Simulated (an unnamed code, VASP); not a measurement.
**One calculation of Cu, two programs**

```
Cu
1.0
    -0.12471    1.95981    1.78164
     1.60348   -0.12471    1.78164
     1.47876    1.83509    0.00000
Cu
1
Cartesian
  0.0000 0.0000 0.0000
```

Change from the starting cell: engineering shear strain xy -0.1400, strain +e along x and -e along y -0.1000.

Alike in both runs: task single point; functional PBEsol; k mesh 22 × 22 × 22; occupations gaussian, width 0.15 eV; no spin polarisation.

|  | VASP | unnamed code |
| --- | --- | --- |
| version | VASP 6.6.1 | unnamed code |
| potentials or method | VASP PAW PBE potentials, release 64 (Cu) | scalar-relativistic, plane waves, PAW |
| plane-wave cutoff (eV) | 520 | 520 |
| valence electrons in the cell | 11 | 19 |

```tsv
	VASP	unnamed code	unnamed code less VASP
gap on the k mesh at the Fermi level (eV)	none	none	-
pressure (GPa)	7.2	6.6	-0.62
traceless stress, the component that is largest in VASP (GPa)	12.73	12.76	+0.028
```

VASP's potentials were made for PBE, not for PBEsol, and the unnamed code warns of the same on its side. A gap of «none» marks a metal or a gap that the smearing closes. With one functional, cell and mesh, what is left measures potentials, basis and numerics. VASP's potentials hold 11 valence electrons a cell and the unnamed code's 19, so a difference there can come from the potentials and not from the codes.

How long it took:

|  | VASP | unnamed code |
| --- | --- | --- |
| wall time | not given | 64 s |
| run on | 1 core | 1 thread |
| processor | AMD EPYC 7R13 (Zen 3) | Arm Neoverse N1 |
| launch command | `mpirun -np 1 vasp_std > vasp.out` | `dft run input.yaml --threads 1 --pin off --max-ram 2048MiB --backend cpu --events-out ev --progress --plain --runs-dir out` |

Each run was timed once on a shared host, so it is rough. A time includes anything else that the run computed. The unnamed code was a development build. These times show the scale of the cost.
